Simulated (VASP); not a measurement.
# InAs (P1) in VASP: further runs

Aim: see how the results for InAs move with the level of theory and the settings. Levels: PBE, r2SCAN. Tasks: single point.

All numbers are computed with VASP 6.6.1; they aren't measurements. Logs are shortened: lines on timing, memory, paths and dates and some standing lists are left out, and cuts for length are marked.

## 1. The cell of the first run

The typed cell holds 16 atoms: a = 8.037 Å, b = 8.037 Å, c = 8.037 Å, α = 60.00°, β = 60.00°, γ = 60.00°.

## 2. Single point, PBE

File INCAR:

```
PREC = Accurate
ENCUT = 520
EDIFF = 1E-7
ISMEAR = -1
SIGMA = 0.039
LREAL = Auto
LASPH = True
NELM = 80
ALGO = Normal
ISIF = 2
LWAVE = False
LCHARG = True
GGA = PE
LELF = True
LVHAR = True
NBANDS = 86
```

File KPOINTS:

```
regular mesh
0
Gamma
  2 2 2
```

File POSCAR:

```
InAs
1.0
    0.0000000000      5.6828672107      5.6828672107
    5.6828672107      0.0000000000      5.6828672107
    5.6828672107      5.6828672107      0.0000000000
In As
8 8
Direct
    0.0084876169      0.0042035119     -0.0082609708
   -0.0048731563     -0.0071642533      0.4942873722
    0.0068040478      0.4976875924      0.0017620507
   -0.0081036558      0.4983517818      0.5009045425
    0.4847478215      0.0115229685      0.0082089724
    0.4916008762      0.0024495557      0.4994548341
    0.5011318045      0.4936568806     -0.0024784144
    0.4990903174      0.4999942625      0.5056421158
    0.2591873865      0.2461105368      0.2509735750
    0.2553873681      0.2385903893      0.7571731558
    0.2428613847      0.7496691093      0.2612213069
    0.2475165173      0.7559466623      0.7462541958
    0.7506124711      0.2621403853      0.2503722060
    0.7546581402      0.2614998635      0.7433860133
    0.7442442069      0.7408672144      0.2719834799
    0.7524533552      0.7584966075      0.7239399316
```

Potentials or basis: VASP PAW PBE potentials, release 64 (In_d, As).

Command:

```console
$ cat potpaw_PBE.64/In_d/POTCAR potpaw_PBE.64/As/POTCAR > POTCAR
$ mpirun -np 1 vasp_std > vasp.out
```

OUTCAR:

```text
PREC = Accurate
   ENCUT = 520
   EDIFF = 1E-7
   ISMEAR = -1
   LREAL = Auto
   LASPH = True
   NELM = 80
   ISIF = 2
   GGA = PE

 ion  position               nearest neighbor table
   1  0.008  0.004  0.992-  10 2.74  12 2.81  14 2.85  11 2.87  13 2.94  15 3.00   6 3.92   5 3.93
                             2 3.94   4 3.96   3 4.00   7 4.01
   2  0.995  0.993  0.494-  11 2.71  16 2.71  13 2.78  12 2.87   9 2.94  14 2.95   5 3.92   1 3.94
                             4 3.96   6 3.99   8 4.01   3 4.01
   3  0.007  0.498  0.002-  13 2.80  12 2.84   9 2.85  10 2.86  15 2.92  16 3.03   5 3.87   7 3.94
                             4 3.96   8 3.97   1 4.00   2 4.01
   4  0.992  0.498  0.501-  14 2.69  15 2.71  16 2.75  11 2.86   9 2.86  10 2.95   8 3.94   3 3.96
                             1 3.96   2 3.96   7 3.97   6 4.00
   5  0.485  0.012  0.008-   9 2.71  10 2.73  11 2.86  14 2.96  15 2.97  16 3.06   3 3.87   7 3.90
                             2 3.92   1 3.93   6 3.94   8 3.98
   6  0.492  0.002  0.499-   9 2.73  16 2.76  15 2.78  12 2.79  10 2.81  13 2.95   1 3.92   5 3.94
                             8 3.98   2 3.99   7 3.99   4 4.00
   7  0.501  0.494  0.998-  14 2.77   9 2.78  13 2.86  12 2.87  16 2.94  11 2.95   5 3.90   8 3.94
                             3 3.94   4 3.97   6 3.99   1 4.01
   8  0.499  0.500  0.506-  15 2.76  13 2.80  14 2.81  12 2.82  11 2.85  10 2.87   4 3.94   7 3.94
                             3 3.97   5 3.98   6 3.98   2 4.01
   9  0.259  0.246  0.251-   5 2.71   6 2.73   7 2.78   3 2.85   4 2.86   2 2.94
  10  0.255  0.239  0.757-   5 2.73   1 2.74   6 2.81   3 2.86   8 2.87   4 2.95
  11  0.243  0.750  0.261-   2 2.71   8 2.85   4 2.86   5 2.86   1 2.87   7 2.95
  12  0.248  0.756  0.746-   6 2.79   1 2.81   8 2.82   3 2.84   2 2.87   7 2.87
  13  0.751  0.262  0.250-   2 2.78   3 2.80   8 2.80   7 2.86   1 2.94   6 2.95
  14  0.755  0.261  0.743-   4 2.69   7 2.77   8 2.81   1 2.85   2 2.95   5 2.96
  15  0.744  0.741  0.272-   4 2.71   8 2.76   6 2.78   3 2.92   5 2.97   1 3.00
  16  0.752  0.758  0.724-   2 2.71   4 2.75   6 2.76   7 2.94   3 3.03   5 3.06

  LATTYP: Found a face centered cubic cell.
 ALAT       =    11.3657344214

  Lattice vectors:

 A1 = (   0.0000000000,   5.6828672107,   5.6828672107)
 A2 = (   5.6828672107,   0.0000000000,   5.6828672107)
 A3 = (   5.6828672107,   5.6828672107,   0.0000000000)

Analysis of symmetry for initial positions (statically):
=====================================================================
 Subroutine PRICEL returns:
 Original cell was already a primitive cell.

 Routine SETGRP: Setting up the symmetry group for a
 face centered cubic supercell.

 Subroutine GETGRP returns: Found  1 space group operations
 (whereof  1 operations were pure point group operations)
 out of a pool of 48 trial point group operations.

The static configuration has the point symmetry C_1 .

Analysis of symmetry for dynamics (positions and initial velocities):
=====================================================================
 Subroutine PRICEL returns:
 Original cell was already a primitive cell.

 Routine SETGRP: Setting up the symmetry group for a
 face centered cubic supercell.

 Subroutine GETGRP returns: Found  1 space group operations
 (whereof  1 operations were pure point group operations)
 out of a pool of 48 trial point group operations.

The dynamic configuration has the point symmetry C_1 .

 Subroutine INISYM returns: Found  1 space group operations
 (whereof  1 operations are pure point group operations),
 and found     1 'primitive' translations

----------------------------------------------------------------------------------------

                                     Primitive cell

  volume of cell :     367.0562

  direct lattice vectors                    reciprocal lattice vectors
     0.000000000  5.682867211  5.682867211    -0.087983756  0.087983756  0.087983756
     5.682867211  0.000000000  5.682867211     0.087983756 -0.087983756  0.087983756
     5.682867211  5.682867211  0.000000000     0.087983756  0.087983756 -0.087983756

  length of vectors
     8.036787883  8.036787883  8.036787883     0.152392335  0.152392335  0.152392335

  position of ions in fractional coordinates (direct lattice)
     0.008487617  0.004203512  0.991739029
     0.995126844  0.992835747  0.494287372
     0.006804048  0.497687592  0.001762051
     0.991896344  0.498351782  0.500904543
     0.484747822  0.011522969  0.008208972
     0.491600876  0.002449556  0.499454834
[... 8 lines left out ...]
     0.744244207  0.740867214  0.271983480
     0.752453355  0.758496607  0.723939932

  ion indices of the primitive-cell ions
   primitive index   ion index
                 1           1
                 2           2
                 3           3
                 4           4
                 5           5
                 6           6
[... 8 lines left out ...]
                15          15
                16          16

----------------------------------------------------------------------------------------

 KPOINTS: regular mesh

Automatic generation of k-mesh.
 Grid dimensions read from file:
 generate k-points for:    2    2    2

 Generating k-lattice:

  Cartesian coordinates                     Fractional coordinates (reciprocal lattice)
    -0.043991878  0.043991878  0.043991878     0.500000000  0.000000000  0.000000000
     0.043991878 -0.043991878  0.043991878     0.000000000  0.500000000  0.000000000
     0.043991878  0.043991878 -0.043991878     0.000000000  0.000000000  0.500000000

  Length of vectors
     0.076196168  0.076196168  0.076196168

  Shift w.r.t. Gamma in fractional coordinates (k-lattice)
     0.000000000  0.000000000  0.000000000

 Subroutine IBZKPT returns following result:
 ===========================================

 Found      8 irreducible k-points:

 Following reciprocal coordinates:
            Coordinates               Weight
  0.000000  0.000000  0.000000      1.000000
  0.500000  0.000000  0.000000      1.000000
  0.000000  0.500000  0.000000      1.000000
  0.000000  0.000000  0.500000      1.000000
  0.500000  0.500000  0.500000      1.000000
  0.500000  0.500000  0.000000      1.000000
  0.000000  0.500000  0.500000      1.000000
[... 28 lines left out ...]
   TEBEG  =    0.0;   TEEND  =   0.0 temperature during run
   PSTRESS=    0.0 pullay stress
   NELECT =     144.0000    total number of electrons
   NUPDOWN=      -1.0000    fix difference up-down
   EMIN   =  10.00;   EMAX   =-10.00  energy-range for DOS
   EFERMI =   0.00;   METHOD = LEGACY
   ISMEAR =    -1;   SIGMA  =   0.04  broadening in eV -4-tet -1-fermi 0-gaus
   EFERMI_NEDOS =   21; number of points for ismear=-14 and -15
   IALGO  =     38    algorithm
   IMIX   =      4    mixing-type and parameters
     AMIX     =   0.40;   BMIX     =  1.00
     AMIX_MAG =   1.60;   BMIX_MAG =  1.00
  volume/ion in A,a.u.               =      22.94       154.81
  Fermi-wavevector in a.u.,A,eV,Ry     =   1.198445  2.264733 19.541650  1.436271
  Thomas-Fermi vector in A             =   2.334334
   LORBIT       =      0    0 simple, 1 ext, 2 COOP (PROOUT), +10 PAW based schemes
   GGA     = PE    functional components
   LHFCALC =     F    Hartree Fock is set to
   AEXX    =    0.0000 exact exchange contribution
   IVDW    =     0    specifies the selected vdW correction
   LEPSILON=     F    determine dielectric tensor
   LRPA    =     F    only Hartree local field effects (RPA)
 non-spin polarized calculation
  energy-cutoff  :      520.00
  volume of cell :      367.06
 maximum number of plane-waves:      9922
 NGX is ok and might be reduce to    60
   NGX = 29   NGY = 29   NGZ = 29

 number of electron     143.9999991 magnetization

 Free energy of the ion-electron system (eV)
  ---------------------------------------------------
  ext. energy  EPLUGINS =         0.00000000
  ---------------------------------------------------
  free energy    TOTEN  =       -55.65140729 eV

  energy without entropy =      -55.54230552  energy(sigma->0) =      -55.59685640

 E-fermi :   6.5539     XC(G=0): -10.2426

 val. band max:        6.5410251951   @ k =   0.0000   0.5000   0.0000
 cond. band min:       6.5544913032   @ k =   0.5000   0.0000   0.0000
 fundamental gap:      0.0134661081
 Fermi energy:         6.5538791484

 k-point     1 :       0.0000    0.0000    0.0000
  band No.  band energies     occupation
      1      -8.4017      2.00000
      2      -8.3984      2.00000
      3      -8.3958      2.00000
      4      -8.1770      2.00000
      5      -8.1736      2.00000
      6      -8.1663      2.00000
[... 76 lines left out ...]
     83       9.6180      0.00000
     84       9.6272      0.00000

 k-point     2 :       0.5000    0.0000    0.0000
  band No.  band energies     occupation
      1      -8.2955      2.00000
      2      -8.2950      2.00000
      3      -8.2926      2.00000
      4      -8.2790      2.00000
      5      -8.2719      2.00000
      6      -8.2606      2.00000
[... 76 lines left out ...]
     83      11.2335      0.00000
     84      11.2480      0.00000

 k-point     3 :       0.0000    0.5000    0.0000
  band No.  band energies     occupation
      1      -8.3003      2.00000
      2      -8.2947      2.00000
      3      -8.2886      2.00000
      4      -8.2782      2.00000
      5      -8.2713      2.00000
      6      -8.2618      2.00000
[... 76 lines left out ...]
     83      11.2318      0.00000
     84      11.2428      0.00000

 k-point     4 :       0.0000    0.0000    0.5000
  band No.  band energies     occupation
      1      -8.3097      2.00000
      2      -8.3027      2.00000
      3      -8.2987      2.00000
      4      -8.2645      2.00000
      5      -8.2595      2.00000
      6      -8.2540      2.00000
[... 76 lines left out ...]
     83      11.1765      0.00000
     84      11.1963      0.00000

 k-point     5 :       0.5000    0.5000    0.5000
  band No.  band energies     occupation
      1      -8.2988      2.00000
      2      -8.2932      2.00000
      3      -8.2871      2.00000
      4      -8.2786      2.00000
      5      -8.2754      2.00000
      6      -8.2625      2.00000
[... 76 lines left out ...]
     83      11.2039      0.00000
     84      11.2203      0.00000

 k-point     6 :       0.5000    0.5000    0.0000
  band No.  band energies     occupation
      1      -8.3250      2.00000
      2      -8.3181      2.00000
      3      -8.2426      2.00000
      4      -8.2309      2.00000
      5      -8.2203      2.00000
      6      -8.2036      2.00000
[... 76 lines left out ...]
     83      10.5043      0.00000
     84      10.5325      0.00000

 k-point     7 :       0.0000    0.5000    0.5000
  band No.  band energies     occupation
      1      -8.3286      2.00000
      2      -8.3209      2.00000
      3      -8.2439      2.00000
      4      -8.2172      2.00000
      5      -8.2126      2.00000
      6      -8.2046      2.00000
[... 76 lines left out ...]
     83      10.5074      0.00000
     84      10.5860      0.00000

 k-point     8 :       0.5000    0.0000    0.5000
  band No.  band energies     occupation
      1      -8.3232      2.00000
      2      -8.3212      2.00000
      3      -8.2426      2.00000
      4      -8.2237      2.00000
      5      -8.2155      2.00000
      6      -8.2089      2.00000
[... 76 lines left out ...]
     83      10.5092      0.00000
     84      10.5789      0.00000
 [bands above 84 left out]

------------------------ aborting loop because EDIFF is reached ----------------------------------------

  FORCE on cell =-STRESS in cart. coord.  units (eV):
  Direction    XX          YY          ZZ          XY          YZ          ZX
  --------------------------------------------------------------------------------------
  -------------------------------------------------------------------------------------
  Total        9.8283890      9.6226886     10.4969913      0.5582068     -0.4153616     -0.1856848
  in kB       42.9003068     42.0024377     45.8187145      2.4365380     -1.8130276     -0.8105024
  external PRESSURE =      43.5738197 kB  Pullay stress =       0.0000000 kB

 VOLUME and BASIS-vectors are now :
 -----------------------------------------------------------------------------
  energy-cutoff  :      520.00
  volume of cell :      367.06
      direct lattice vectors                 reciprocal lattice vectors
     0.000000000  5.682867211  5.682867211    -0.087983756  0.087983756  0.087983756
     5.682867211  0.000000000  5.682867211     0.087983756 -0.087983756  0.087983756
     5.682867211  5.682867211  0.000000000     0.087983756  0.087983756 -0.087983756

 POSITION                                       TOTAL-FORCE (eV/Angst)
 -----------------------------------------------------------------------------------
      5.65981      5.68416      0.07212         0.157860      0.023573     -0.366435
      8.45112      8.46414     11.29733         0.314575      0.100758      0.211621
      2.83831      0.04868      2.86696         0.071571     -0.182896     -0.015529
      5.67864      8.48339      8.46888        -0.044070      0.288743      0.352012
      0.11213      2.80141      2.82024        -0.484231      0.322445     -0.021362
      2.85226      5.63204      2.80762         0.025775      0.115414      0.192147
[... 8 lines left out ...]
      5.75590      5.77509      8.43969         0.030031     -0.383379      0.085983
      8.42449      8.39015      8.58653         0.077276     -0.131980     -0.199705
 -----------------------------------------------------------------------------------
    total drift:                               -0.006369      0.024037     -0.000351

  FREE ENERGIE OF THE ION-ELECTRON SYSTEM (eV)
  ---------------------------------------------------
  free  energy   TOTEN  =       -55.6514072861 eV

  energy  without entropy=      -55.5423055151  energy(sigma->0) =      -55.59685640
```

Run time: 7.6 min. Hardware: 1 thread of Intel Xeon Platinum 8259CL at 2.50GHz (Skylake/Cascade Lake), shared host; peak memory 0.55 GiB.

Results:

- Free energy: -55.6514 eV
- Pressure: 4.4 GPa
- Largest force: 0.582 eV/Å
- Band gap on the k mesh: zero (band 72 reaches 6.59 eV, above the bottom of band 73 at 6.54 eV)

Forces on the atoms (eV/Å):
```
In   0.158  0.024 -0.366
In   0.315  0.101  0.212
In   0.072 -0.183 -0.016
In  -0.044  0.289  0.352
In  -0.484  0.322 -0.021
In   0.026  0.115  0.192
In   0.218 -0.019  0.228
In  -0.044 -0.100 -0.074
As   0.269  0.207 -0.071
As  -0.067 -0.170  0.225
As  -0.291 -0.050 -0.193
As  -0.089 -0.096 -0.345
As   0.013 -0.043  0.165
As  -0.158  0.118 -0.173
As   0.030 -0.383  0.086
As   0.077 -0.132 -0.200
```

Caveat: the k points lie up to 0.48 Å⁻¹ apart; spin-orbit coupling is left out, which moves the levels of the heavy elements.

## 3. Single point, r2SCAN

File POSCAR:

```
InAs
1.0
    0.0000000000      5.6828672107      5.6828672107
    5.6828672107      0.0000000000      5.6828672107
    5.6828672107      5.6828672107      0.0000000000
In As
8 8
Direct
    0.0006961275     -0.0080698701      0.0025323485
   -0.0025021700     -0.0037050839      0.4976281154
    0.0089385337      0.4953771390      0.0059942453
    0.0106442748      0.5003377511      0.5020509708
    0.4984929957      0.0021039555      0.0102421010
    0.5070159821      0.0150806797      0.4853955579
    0.4921879038      0.4925859423      0.0001575789
    0.4944902627      0.5101147700      0.4930476811
    0.2378057501      0.2584020435      0.2581797965
    0.2362237142      0.2472545896      0.7482694637
    0.2447164342      0.7647386150      0.2428814450
    0.2358622770      0.7479428680      0.7601953098
    0.7501418460      0.2459936944      0.2555624557
    0.7451124306      0.2434047724      0.7458444554
    0.7655893299      0.7487840807      0.2393060491
    0.7692782249      0.7376169185      0.7542842092
```

File INCAR.step1:

```
PREC     = Accurate       # precision mode
ENCUT    = 520            # plane-wave cutoff, eV
ISMEAR   = -1             # smearing method
SIGMA    = 0.086          # smearing width, eV
LREAL    = Auto         
LASPH    = T              # aspherical terms in the spheres
NELM     = 80             # most SCF steps
NBANDS   = 86             # bands
GGA      = PE             # functional
ALGO     = Normal         # electronic algorithm
EDIFF    = 1E-4           # SCF threshold, eV
LWAVE    = T              # write WAVECAR
LCHARG   = F              # write CHGCAR
```

File INCAR.step2:

```
PREC     = Accurate       # precision mode
ENCUT    = 520            # plane-wave cutoff, eV
EDIFF    = 1E-6           # SCF threshold, eV
ISMEAR   = -1             # smearing method
SIGMA    = 0.086          # smearing width, eV
LREAL    = Auto         
LASPH    = T              # aspherical terms in the spheres
NELM     = 80             # most SCF steps
ALGO     = Normal         # electronic algorithm
ISIF     = 2              # what is computed and relaxed
LWAVE    = F              # write WAVECAR
LCHARG   = F              # write CHGCAR
METAGGA  = R2SCAN         # meta-GGA
LMIXTAU  = T            
NBANDS   = 86             # bands
ISTART   = 1
```

File KPOINTS:

```
Automatic mesh
0
Gamma
  2 2 2
```

Potentials or basis: VASP PAW PBE potentials, release 64 (In_d, As).

Command:

```console
$ cat potpaw_PBE.64/In_d/POTCAR potpaw_PBE.64/As/POTCAR > POTCAR
$ cp INCAR.step1 INCAR
$ mpirun -np 1 vasp_std > vasp.out
$ cp INCAR.step2 INCAR
$ mpirun -np 1 vasp_std > vasp.out
```

Run time: 11 min. Hardware: 1 thread of Intel Xeon 6975P-C (Granite Rapids), shared host; peak memory 0.6 GiB.

The run converged. Its results:

```
Free energy            : -298.2419 eV
Pressure               : 1.8 GPa
Largest force          : 0.551 eV/Å
Band gap on the k mesh : zero (filled and empty bands touch)
```

Forces in eV/Å, atoms in the order of the input:
```
In   0.128 -0.312  0.278
In   0.167  0.094 -0.045
In  -0.199 -0.330 -0.136
In   0.208 -0.317 -0.211
In  -0.263 -0.119  0.070
In   0.021  0.298 -0.463
In  -0.027  0.069  0.397
In  -0.022  0.229 -0.067
As  -0.039  0.125 -0.048
As  -0.156  0.267 -0.038
As  -0.053  0.299  0.432
As  -0.385  0.119  0.305
As   0.095 -0.277  0.206
As   0.172 -0.247 -0.265
As   0.470  0.142 -0.166
As  -0.118 -0.038 -0.250
```

Stress tensor (GPa, compression positive):
```
 1.49 -0.03  0.00
-0.03  1.91  0.11
 0.00  0.11  2.03
```

Levels at points of the mesh, in eV from the Fermi level:
| k point | band 70 | band 71 | band 72 | band 73 | band 74 | band 75 |
| --- | --- | --- | --- | --- | --- | --- |
| (0.00, 0.00, 0.00) | -0.02 | -0.01 | 0.00 | 0.00 | 0.02 | 0.04 |
| (0.50, 0.00, 0.00) | -0.38 | -0.35 | -0.20 | 0.22 | 0.25 | 0.32 |
| (0.00, 0.50, 0.00) | -0.35 | -0.27 | -0.18 | 0.09 | 0.14 | 0.28 |
| (0.00, 0.00, 0.50) | -0.39 | -0.24 | -0.23 | 0.11 | 0.15 | 0.27 |
| (0.50, 0.50, 0.50) | -0.37 | -0.34 | -0.25 | 0.13 | 0.16 | 0.34 |
| (0.50, 0.50, 0.00) | -0.30 | -0.26 | -0.19 | 0.65 | 0.86 | 1.99 |
| (0.00, 0.50, 0.50) | -0.37 | -0.19 | -0.14 | 0.70 | 0.81 | 1.93 |
| (0.50, 0.00, 0.50) | -0.29 | -0.26 | -0.14 | 0.73 | 0.77 | 1.92 |

Caveat: the k points lie up to 0.48 Å⁻¹ apart; the PAW data sets were made with another functional, which shifts forces and pressure a little; spin-orbit coupling is left out, which moves the levels of the heavy elements.
